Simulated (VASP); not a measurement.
Input of a VASP 6.6.1 run:

INCAR

```
  ALGO = Fast
  EDIFF = 1E-6
  ENCUT = 520
  GGA = PE
  ISIF = 2
  ISMEAR = 0
  LASPH = True
  LCHARG = False
  LREAL = False
  LWAVE = False
  NBANDS = 26
  NELM = 80
  PREC = Accurate
  SIGMA = 0.05
```

The input KPOINTS:

```
k-points
0
Gamma
  8 8 8
```

The input POSCAR:

```
SrCo3
1.0
    4.0068273888      0.0000000000      0.0000000000
    0.0000000000      4.0068273888      0.0000000000
    0.0000000000      0.0000000000      4.0068273888
Sr Co
1 3
Direct
    0.0000000000      0.0000000000      0.0000000000
    0.0000000000      0.5000000000      0.5000000000
    0.5000000000      0.5000000000      0.0000000000
    0.5000000000      0.0000000000      0.5000000000
```

Potentials or basis: VASP PAW PBE potentials, release 64 (Sr_sv, Co).

The run is started by

```bash
$ cat potpaw_PBE.64/Sr_sv/POTCAR potpaw_PBE.64/Co/POTCAR > POTCAR
$ mpirun -np 1 vasp_std > vasp.out
```

Q: What does it give for the band gap on the k mesh?

A: Zero (an odd number of electrons rules out a gap without spin polarisation).

Q: Predict the pressure.

A: -3.9 GPa.

Caveat: the cell stands under tension; the run has no spin polarisation. Spin polarisation is off, so any magnetic state and its effect on volume and gap are missing.

Cost: the PBE single point behind this (4 atoms in its input) needed 35 s of wall time on one MPI rank of Intel Xeon 6975P-C (Granite Rapids). The host was shared, so the time is rough.
